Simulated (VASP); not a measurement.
Here is a VASP 6.6.1 calculation.

INCAR

```
SYSTEM = K2S
PREC = Accurate
ENCUT = 500
EDIFF = 1E-6
ISMEAR = -1
SIGMA = 0.05
LREAL = .FALSE.
LASPH = .TRUE.
NELM = 120
ALGO = Normal
ISIF = 2
LWAVE = .FALSE.
LCHARG = .FALSE.
GGA = PE
NBANDS = 19
GGA_COMPAT = .FALSE.
```

File KPOINTS:

```
Automatic mesh
0
G
  6 6 6
  0 0 0
```

POSCAR

```
K2S
1.0
    0.0000000000      3.6312664021      3.6312664021
    3.6312664021      0.0000000000      3.6312664021
    3.6312664021      3.6312664021      0.0000000000
K S
2 1
Direct
    0.2500000000      0.2500000000      0.2500000000
    0.7500000000      0.7500000000      0.7500000000
    0.0000000000      0.0000000000      0.0000000000
```

Potentials or basis: VASP PAW PBE potentials, release 64 (K_sv, S).

Command:

```console
$ cat potpaw_PBE.64/K_sv/POTCAR potpaw_PBE.64/S/POTCAR > POTCAR
$ mpirun -np 1 vasp_std > vasp.out
```

Q: Predict the band gap on the k mesh.

A: 2.53 eV, indirect (least direct gap 2.78 eV).

Q: Estimate the pressure.

A: 1.8 GPa.

 A k mesh can miss the band edges.

Run time: the PBE single point behind this (3 atoms in its input) needed 19 s on one MPI rank of Intel Xeon 6975P-C (Granite Rapids). The host was shared with other jobs.
